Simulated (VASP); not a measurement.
# GaGe4 in VASP: single point with PBE

Aim: the single point of GaGe4 with PBE.

Program: VASP 6.6.1. These are calculated values, not measurements. Logs are shortened: lines on timing, memory, paths and dates and some standing lists are left out, and cuts for length are marked.

### Step 1. The cell of the first run

The cell holds a sheet with vacuum, 5 atoms: a = 4.230 Å, b = 4.230 Å, c = 32.384 Å, α = 90.00°, β = 90.00°, γ = 120.00°.

The cell was generated, and may not be a known phase.

### Step 2. Single point, PBE

File INCAR:

```
SYSTEM = GaGe4
ALGO = Normal ; DIPOL = 0.5 0.5 0.293
EDIFF = 1E-6 ; ENCUT = 410
GGA = PE ; GGA_COMPAT = .FALSE.
IDIPOL = 3 ; ISIF = 2
ISMEAR = 0 ; LASPH = .TRUE.
LCHARG = .FALSE. ; LDIPOL = .TRUE.
LREAL = .FALSE. ; LWAVE = .FALSE.
NBANDS = 42 ; NELM = 120
NELMDL = -8 ; PREC = Accurate
SIGMA = 0.1
```

File KPOINTS:

```
k-points
0
G
  6 6 1
  0 0 0
```

File POSCAR:

```
GaGe4
1.0
    4.2304121453      0.0000000000      0.0000000000
   -2.1152060727      3.6636443863      0.0000000000
    0.0000000000      0.0000000000     32.3837941600
Ga Ge
1 4
Direct
    0.0000000000      0.0000000000      0.2933566077
    0.3333333333      0.6666666667      0.2272075581
    0.6666666667      0.3333333333      0.2272075581
    0.3333333333      0.6666666667      0.3595056574
    0.6666666667      0.3333333333      0.3595056574
```

Potentials or basis: VASP PAW PBE potentials, release 64 (Ga_d, Ge_d).

Started as:

```bash
cat potpaw_PBE.64/Ga_d/POTCAR potpaw_PBE.64/Ge_d/POTCAR > POTCAR
mpirun -np 1 vasp_std > vasp.out
```

OUTCAR:

```text
SYSTEM = GaGe4
   EDIFF = 1E-6
   ENCUT = 410
   GGA = PE
   ISIF = 2
   ISMEAR = 0
   LASPH = .TRUE.
   LREAL = .FALSE.
   NELM = 120
   NELMDL = -8
   PREC = Accurate

 ion  position               nearest neighbor table
   1  0.000  0.000  0.293-
   2  0.333  0.667  0.227-   3 2.44   3 2.44   3 2.44
   3  0.667  0.333  0.227-   2 2.44   2 2.44   2 2.44
   4  0.333  0.667  0.360-   5 2.44   5 2.44   5 2.44
   5  0.667  0.333  0.360-   4 2.44   4 2.44   4 2.44

  LATTYP: Found a hexagonal cell.
 ALAT       =     4.2304121453
 C/A-ratio  =     7.6549974442

  Lattice vectors:

 A1 = (   4.2304121453,   0.0000000000,   0.0000000000)
 A2 = (  -2.1152060727,   3.6636443863,   0.0000000000)
 A3 = (   0.0000000000,   0.0000000000,  32.3837941600)

Analysis of symmetry for initial positions (statically):
=====================================================================
 Subroutine PRICEL returns:
 Original cell was already a primitive cell.

 Routine SETGRP: Setting up the symmetry group for a
 hexagonal supercell.

 Subroutine GETGRP returns: Found 24 space group operations
 (whereof 12 operations were pure point group operations)
 out of a pool of 24 trial point group operations.

The static configuration has the point symmetry C_6v.
 The point group associated with its full space group is D_6h.

Analysis of symmetry for dynamics (positions and initial velocities):
=====================================================================
 Subroutine PRICEL returns:
 Original cell was already a primitive cell.

 Routine SETGRP: Setting up the symmetry group for a
 hexagonal supercell.

 Subroutine GETGRP returns: Found 24 space group operations
 (whereof 12 operations were pure point group operations)
 out of a pool of 24 trial point group operations.

The dynamic configuration has the point symmetry C_6v.
 The point group associated with its full space group is D_6h.

 Subroutine INISYM returns: Found 24 space group operations
 (whereof 12 operations are pure point group operations),
 and found     1 'primitive' translations

----------------------------------------------------------------------------------------

                                     Primitive cell

  volume of cell :     501.9075

  direct lattice vectors                    reciprocal lattice vectors
     4.230412145  0.000000000  0.000000000     0.236383588  0.136476128  0.000000000
    -2.115206073  3.663644386  0.000000000     0.000000000  0.272952256  0.000000000
     0.000000000  0.000000000 32.383794160     0.000000000  0.000000000  0.030879643

  length of vectors
     4.230412145  4.230412145 32.383794160     0.272952256  0.272952256  0.030879643

  position of ions in fractional coordinates (direct lattice)
     0.000000000  0.000000000  0.293356608
     0.333333333  0.666666667  0.227207558
     0.666666667  0.333333333  0.227207558
     0.333333333  0.666666667  0.359505657
     0.666666667  0.333333333  0.359505657

  ion indices of the primitive-cell ions
   primitive index   ion index
                 1           1
                 2           2
                 3           3
                 4           4
                 5           5

----------------------------------------------------------------------------------------

 KPOINTS: k-points

Automatic generation of k-mesh.
 Grid dimensions read from file:
 generate k-points for:    6    6    1

 Generating k-lattice:

  Cartesian coordinates                     Fractional coordinates (reciprocal lattice)
     0.039397265  0.022746021  0.000000000     0.166666667  0.000000000  0.000000000
     0.000000000  0.045492043  0.000000000     0.000000000  0.166666667  0.000000000
     0.000000000  0.000000000  0.030879643     0.000000000  0.000000000  1.000000000

  Length of vectors
     0.045492043  0.045492043  0.030879643

  Shift w.r.t. Gamma in fractional coordinates (k-lattice)
     0.000000000  0.000000000  0.000000000

 Subroutine IBZKPT returns following result:
 ===========================================

 Found      7 irreducible k-points:

 Following reciprocal coordinates:
            Coordinates               Weight
  0.000000  0.000000  0.000000      1.000000
  0.166667  0.000000  0.000000      6.000000
  0.333333  0.000000  0.000000      6.000000
  0.500000 -0.000000  0.000000      3.000000
  0.166667  0.166667  0.000000      6.000000
  0.333333  0.166667  0.000000     12.000000
  0.333333  0.333333  0.000000      2.000000
   k-points           NKPTS =      7   k-points in BZ     NKDIM =      7   number of bands    NBANDS=     42
   number of dos      NEDOS =    301   number of ions     NIONS =      5
   total plane-waves  NPLWV = 169344
   dimension x,y,z NGX =    28 NGY =   28 NGZ =  216
   dimension x,y,z NGXF=    56 NGYF=   56 NGZF=  432
   ions per type =               1   4
   NGX,Y,Z   is equivalent  to a cutoff of  11.00, 11.00, 11.09 a.u.
   NGXF,Y,Z  is equivalent  to a cutoff of  22.01, 22.01, 22.18 a.u.
 SYSTEM =  GaGe4
   PREC   = accura    normal or accurate (medium, high low for compatibility)
   ISTART =      0    job   : 0-new  1-cont  2-samecut
   ICHARG =      2    charge: 1-file 2-atom 10-const
   ISPIN  =      1    spin polarized calculation?
   LNONCOLLINEAR =      F non collinear calculations
   LSORBIT =      F    spin-orbit coupling
   LASPH  =      T    aspherical Exc in radial PAW
   ENCUT  =  410.0 eV  30.13 Ry    5.49 a.u.   6.98  6.98 53.47*2*pi/ulx,y,z
   NELM   =    120;   NELMIN=  2; NELMDL= -8     # of ELM steps
   EDIFF  = 0.1E-05   stopping-criterion for ELM
   LREAL  =      F    real-space projection
   EDIFFG = 0.1E-04   stopping-criterion for IOM
   NSW    =      0    number of steps for IOM
   IBRION =     -1    ionic relax: 0-MD 1-quasi-New 2-CG
   NFREE  =      0    steps in history (QN), initial steepest desc. (CG)
   ISIF   =      2    stress and relaxation
   ISYM   =      2    0-nonsym 1-usesym 2-fastsym
   POTIM  = 0.5000    time-step for ionic-motion
   TEBEG  =    0.0;   TEEND  =   0.0 temperature during run
   PSTRESS=    0.0 pullay stress
   NELECT =      69.0000    total number of electrons
   NUPDOWN=      -1.0000    fix difference up-down
   EMIN   =  10.00;   EMAX   =-10.00  energy-range for DOS
   EFERMI =   0.00;   METHOD = LEGACY
   ISMEAR =     0;   SIGMA  =   0.10  broadening in eV -4-tet -1-fermi 0-gaus
   EFERMI_NEDOS =   21; number of points for ismear=-14 and -15
   IALGO  =     38    algorithm
   IMIX   =      4    mixing-type and parameters
     AMIX     =   0.40;   BMIX     =  1.00
     AMIX_MAG =   1.60;   BMIX_MAG =  1.00
  volume/ion in A,a.u.               =     100.38       677.41
  Fermi-wavevector in a.u.,A,eV,Ry     =   0.844922  1.596671  9.713107  0.713893
  Thomas-Fermi vector in A             =   1.960028
   LORBIT       =      0    0 simple, 1 ext, 2 COOP (PROOUT), +10 PAW based schemes
   GGA     = PE    functional components
   LHFCALC =     F    Hartree Fock is set to
   AEXX    =    0.0000 exact exchange contribution
   IVDW    =     0    specifies the selected vdW correction
   LEPSILON=     F    determine dielectric tensor
   LRPA    =     F    only Hartree local field effects (RPA)
 non-spin polarized calculation
 Gauss-broadening in eV      SIGMA  =   0.10
  energy-cutoff  :      410.00
  volume of cell :      501.91
 maximum number of plane-waves:      9486
 NGX is ok and might be reduce to    28
   NGX = 13   NGY = 13   NGZ =107

 dipolmoment           0.000000      0.000000      0.000010 electrons x Angstroem

 number of electron      68.9999955 magnetization

 dipolmoment           0.000000      0.000000     -0.000003 electrons x Angstroem

 Free energy of the ion-electron system (eV)
  ---------------------------------------------------
  ext. energy  EPLUGINS =         0.00000000
  ---------------------------------------------------
  free energy    TOTEN  =       -18.63891643 eV

  energy without entropy =      -18.61957609  energy(sigma->0) =      -18.62924626

 E-fermi :  -2.3127     XC(G=0):  -2.7159

 val. band max:       -2.4555187614   @ k =   0.0000   0.0000   0.0000
 cond. band min:      -2.2800178092   @ k =   0.3333   0.1667   0.0000
 fundamental gap:      0.1755009522
 Fermi energy:        -2.3126799418

 k-point     1 :       0.0000    0.0000    0.0000
  band No.  band energies     occupation
      1     -27.3000      2.00000
      2     -27.2992      2.00000
      3     -27.2610      2.00000
      4     -27.2610      2.00000
      5     -27.2609      2.00000
      6     -27.2609      2.00000
[... 34 lines left out ...]
     41       1.0342      0.00000
     42       1.4842      0.00000

 k-point     2 :       0.1667    0.0000    0.0000
  band No.  band energies     occupation
      1     -27.3069      2.00000
      2     -27.3063      2.00000
      3     -27.2905      2.00000
      4     -27.2905      2.00000
      5     -27.2796      2.00000
      6     -27.2794      2.00000
[... 34 lines left out ...]
     41       1.4826      0.00000
     42       1.8216      0.00000

 k-point     3 :       0.3333    0.0000    0.0000
  band No.  band energies     occupation
      1     -27.3391      2.00000
      2     -27.3389      2.00000
      3     -27.3305      2.00000
      4     -27.3304      2.00000
      5     -27.2816      2.00000
      6     -27.2810      2.00000
[... 34 lines left out ...]
     41       2.0521      0.00000
     42       2.7728      0.00000

 k-point     4 :       0.5000   -0.0000    0.0000
  band No.  band energies     occupation
      1     -27.3543      2.00000
      2     -27.3541      2.00000
      3     -27.3462      2.00000
      4     -27.3461      2.00000
      5     -27.2792      2.00000
      6     -27.2785      2.00000
[... 34 lines left out ...]
     41       2.8608      0.00000
     42       3.5447      0.00000

 k-point     5 :       0.1667    0.1667    0.0000
  band No.  band energies     occupation
      1     -27.3429      2.00000
      2     -27.3428      2.00000
      3     -27.3020      2.00000
      4     -27.3019      2.00000
      5     -27.2893      2.00000
      6     -27.2887      2.00000
[... 34 lines left out ...]
     41       1.1827      0.00000
     42       2.1913      0.00000

 k-point     6 :       0.3333    0.1667    0.0000
  band No.  band energies     occupation
      1     -27.3753      2.00000
      2     -27.3752      2.00000
      3     -27.3163      2.00000
      4     -27.3161      2.00000
      5     -27.2855      2.00000
      6     -27.2850      2.00000
[... 34 lines left out ...]
     41       2.2246      0.00000
     42       2.6046      0.00000

 k-point     7 :       0.3333    0.3333    0.0000
  band No.  band energies     occupation
      1     -27.3917      2.00000
      2     -27.3916      2.00000
      3     -27.2977      2.00000
      4     -27.2977      2.00000
      5     -27.2974      2.00000
      6     -27.2974      2.00000
[... 34 lines left out ...]
     41       2.0033      0.00000
     42       2.3332      0.00000

------------------------ aborting loop because EDIFF is reached ----------------------------------------

 vacuum level on the upper side and lower side of the slab       (xc-potential included)        -0.005        -0.005

  FORCE on cell =-STRESS in cart. coord.  units (eV):
  Direction    XX          YY          ZZ          XY          YZ          ZX
  --------------------------------------------------------------------------------------
  -------------------------------------------------------------------------------------
  Total       -0.1372927     -0.1372927     -0.2344448      0.0000000      0.0000000     -0.0000000
  in kB       -0.4382624     -0.4382624     -0.7483891      0.0000000      0.0000000     -0.0000000
  external PRESSURE =      -0.5416379 kB  Pullay stress =       0.0000000 kB

 VOLUME and BASIS-vectors are now :
 -----------------------------------------------------------------------------
  energy-cutoff  :      410.00
  volume of cell :      501.91
      direct lattice vectors                 reciprocal lattice vectors
     4.230412145  0.000000000  0.000000000     0.236383588  0.136476128  0.000000000
    -2.115206073  3.663644386  0.000000000     0.000000000  0.272952256  0.000000000
     0.000000000  0.000000000 32.383794160     0.000000000  0.000000000  0.030879643

 POSITION                                       TOTAL-FORCE (eV/Angst)
 -----------------------------------------------------------------------------------
      0.00000      0.00000      9.50000         0.000000     -0.000000      0.000000
     -0.00000      2.44243      7.35784         0.000000     -0.000000     -0.004719
      2.11521      1.22121      7.35784         0.000000      0.000000     -0.004719
     -0.00000      2.44243     11.64216        -0.000000     -0.000000      0.004719
      2.11521      1.22121     11.64216        -0.000000      0.000000      0.004719
 -----------------------------------------------------------------------------------
    total drift:                                0.000001      0.000002     -0.000183

  FREE ENERGIE OF THE ION-ELECTRON SYSTEM (eV)
  ---------------------------------------------------
  free  energy   TOTEN  =       -18.6389164293 eV

  energy  without entropy=      -18.6195760874  energy(sigma->0) =      -18.62924626

 vacuum level on the upper side and lower side of the slab         2.084         2.084
```

It took 2.6 min on 1 thread of Intel Xeon 8481C, shared host; peak memory 0.45 GiB.

Results:

| Item | Value |
| --- | --- |
| Free energy | -18.6389 eV |
| Largest force | 0.005 eV/Å |
| Band gap on the k mesh | zero (an odd number of electrons rules out a gap without spin polarisation) |

Forces on the atoms (eV/Å):
```
Ga   0.000  0.000  0.000
Ge   0.000  0.000 -0.005
Ge   0.000  0.000 -0.005
Ge   0.000  0.000  0.005
Ge   0.000  0.000  0.005
```

Caveat: an odd number of electrons without spin polarisation forces a metal; a magnetic or distorted state may lie lower.

The gap in the log of VASP goes by the Fermi energy; the results here count the filled bands.